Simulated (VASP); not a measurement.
A run of VASP 6.6.1 is set up as follows.

File INCAR:

```
PREC = Accurate
ENCUT = 520
EDIFF = 1E-6
ISMEAR = -1
SIGMA = 0.05
LREAL = Auto
LASPH = T
NELM = 80
ALGO = Normal
ISIF = 2
LWAVE = F
LCHARG = T
GGA = PS
LELF = T
LVHAR = T
NBANDS = 482
NELECT = 886.0
ISYM = 0
LUSENCCL = F
```

KPOINTS

```
Automatic mesh
0
Gamma
  1 1 1
  0.25 0.25 0.25
```

File POSCAR:

```
Ge63Se
1.0
   11.3511840000      0.0000000000      0.0000000000
    0.0000000000     11.3511840000      0.0000000000
    0.0000000000      0.0000000000     11.3511840000
Ge Se
63 1
Direct
    0.9995790000      0.9992840000      0.9993570000
    0.0002360000      0.0000670000      0.4989920000
    0.0002160000      0.4989860000      0.0001370000
    0.0005020000      0.4998280000      0.4998770000
    0.4993370000      0.0000750000      0.0000760000
    0.5000820000      0.0002930000      0.4998690000
    0.5000630000      0.4998160000      0.0003690000
    0.1242700000      0.1242720000      0.1240380000
    0.1252500000      0.1250610000      0.6260020000
    0.1252170000      0.6261850000      0.1249390000
    0.1239550000      0.6253250000      0.6251270000
    0.6261950000      0.1252500000      0.1250950000
    0.6255290000      0.1237660000      0.6251940000
    0.6255020000      0.6254330000      0.1235480000
    0.6333430000      0.6330400000      0.6329240000
    0.2484350000      0.2484080000      0.9982210000
    0.2476150000      0.2476220000      0.4945220000
    0.2495420000      0.7498670000      0.9991530000
    0.2487470000      0.7512190000      0.5024890000
    0.7498830000      0.2494670000      0.9992130000
    0.7511300000      0.2488620000      0.5025910000
    0.7504330000      0.7503680000      0.9997900000
    0.7521920000      0.7521060000      0.4967250000
    0.3739540000      0.3737130000      0.1217020000
    0.3671480000      0.3667990000      0.6305660000
    0.3741150000      0.8742580000      0.1244840000
    0.3754540000      0.8763540000      0.6245780000
    0.8743040000      0.3738970000      0.1246530000
    0.8767140000      0.3750920000      0.6246730000
    0.8753060000      0.8751580000      0.1248150000
    0.8763100000      0.8759210000      0.6263590000
    0.2485930000      0.9985680000      0.2481350000
    0.2496840000      0.9993340000      0.7496220000
    0.2477420000      0.4947790000      0.2473770000
    0.2488870000      0.5027760000      0.7509800000
    0.7499760000      0.9994290000      0.2492660000
    0.7505640000      0.0000480000      0.7500840000
    0.7512620000      0.5028860000      0.2485770000
    0.7523050000      0.4968530000      0.7519090000
    0.3740060000      0.1217480000      0.3738570000
    0.3740970000      0.1244960000      0.8743080000
    0.3672700000      0.6305280000      0.3669290000
    0.3754500000      0.6246310000      0.8765100000
    0.8743060000      0.1246460000      0.3740110000
    0.8753220000      0.1248050000      0.8752580000
    0.8766890000      0.6247020000      0.3752540000
    0.8762430000      0.6263700000      0.8760420000
    0.9984830000      0.2482960000      0.2483630000
    0.9994740000      0.2492520000      0.7498060000
    0.9994500000      0.7497760000      0.2493420000
    0.0002610000      0.7501610000      0.7502470000
    0.4948930000      0.2476630000      0.2476920000
    0.5028990000      0.2484980000      0.7511670000
    0.5028810000      0.7511660000      0.2485250000
    0.4970350000      0.7518860000      0.7519390000
    0.1218800000      0.3739510000      0.3736270000
    0.1247220000      0.3740360000      0.8740820000
    0.1247630000      0.8744100000      0.3736700000
    0.1250930000      0.8752640000      0.8749960000
    0.6303440000      0.3676910000      0.3673440000
    0.6248350000      0.3753350000      0.8763330000
    0.6248580000      0.8765590000      0.3750760000
    0.6265830000      0.8761050000      0.8757760000
    0.5022680000      0.5022250000      0.5021040000
```

Potentials or basis: VASP PAW PBE potentials, release 64 (Ge_d, Se).

The run is started by

```bash
$ cat potpaw_PBE.64/Ge_d/POTCAR potpaw_PBE.64/Se/POTCAR > POTCAR
$ mpirun -np 1 vasp_std > vasp.out
```

(1) What does it give for the largest force?

## Answers

(1) 0.246 eV/Å.

Caveat: the cell carries a net charge on a neutralising background, which shifts energy and pressure; the PAW data sets were made with another functional, which shifts forces and pressure a little.

Timing: the PBEsol single point behind this (64 atoms in its input) took 8.2 min (wall time) on one NVIDIA H100 GPU, with one MPI rank of AMD EPYC 7R13 (Zen 3). The host and GPU were shared with other jobs, which can slow a run.
